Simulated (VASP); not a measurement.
Al15GaAs15P, 64 atoms in the cell. The typed cell holds 64 atoms: a = 11.321 Å, b = 11.321 Å, c = 11.321 Å, α = 90.00°, β = 90.00°, γ = 90.00°. 

- Program: VASP 6.6.1
- Task: single point
- Functional: PBEsol
- Potentials or basis: VASP PAW PBE potentials, release 64 (Al, Ga_d, As, P)
- Cutoff: 520 eV
- k mesh: 1 × 1 × 1, shifted
- Occupations: fermi-dirac, width 0.05 eV
- Spin: no spin polarisation
- Dipole correction: no
- Further INCAR settings: LREAL = Auto; ALGO = Normal; EDIFF = 1e-06; NBANDS = 176; ISYM = 0

Potentials or basis: VASP PAW PBE potentials, release 64 (Al, Ga_d, As, P).

The run is started by

```console
$ cat potpaw_PBE.64/Al/POTCAR potpaw_PBE.64/Ga_d/POTCAR potpaw_PBE.64/As/POTCAR potpaw_PBE.64/P/POTCAR > POTCAR
$ mpirun -np 1 vasp_std > vasp.out
```

Hardware: 1 thread of Intel Xeon 8481C (shared host).

Q: Estimate the wall time of this run.

A: It took 35 min on 1 thread of Intel Xeon 8481C (shared host), peak memory 1.5 GiB. Counts: scf iterations 15, k points 4.
